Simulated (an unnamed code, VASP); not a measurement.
Rh: VASP beside the unnamed code

```
CELL_PARAMETERS angstrom
2.64905 0.00000 0.00000
-1.32452 2.29414 0.00000
0.00000 0.00000 4.49492
ATOMIC_POSITIONS crystal
Rh 0.66667 0.33333 0.75000
Rh 0.33333 0.66667 0.25000
```

Change from the starting cell: strain -0.030 along x and y, +0.015 along z, atoms carried along.

Alike in both runs: task single point; functional r2SCAN; k mesh 18 × 18 × 12; occupations gaussian, width 0.15 eV; no spin polarisation.

```csv
,VASP,unnamed code
version,VASP 6.6.1,unnamed code
potentials or method,"VASP PAW PBE potentials, release 64 (Rh_pv)","scalar-relativistic, plane waves, PAW"
plane-wave cutoff (eV),520,500
valence electrons in the cell,30,34
```

VASP gave:

| Property | Result |
| --- | --- |
| gap on the k mesh at the Fermi level (eV) | none |
| pressure (GPa) | 4.1 |
| traceless stress, the component that is largest in VASP (GPa) | -9.26 |

Q: What did the unnamed code give for the same quantities?

A: gap on the k mesh at the Fermi level (eV): none; pressure (GPa): 2.9; traceless stress, the component that is largest in VASP (GPa): -9.09.

VASP's potentials were made for PBE, not for r2SCAN. A gap of «none» marks a metal or a gap that the smearing closes. VASP's potentials hold 30 valence electrons a cell and the unnamed code's 34, so a difference there can come from the potentials and not from the codes.

Cost of the runs:

|  | VASP | unnamed code |
| --- | --- | --- |
| wall time | not given | 27 s |
| run on | 1 core | 1 thread |
| processor | Intel Xeon 6975P-C (Granite Rapids) | Intel Xeon at 2.5 GHz (Skylake/Cascade Lake) |
| launch command | `mpirun -np 1 vasp_std > vasp.out` | `dft run input.yaml --threads 1 --pin off --max-ram 2560MiB --backend cpu --events-out ev --progress --plain --runs-dir out` |

Each time is that of a single run on a host shared with other jobs, which can slow it. A time includes anything else that the run computed. The unnamed code was a development build. These times show the scale of the cost.
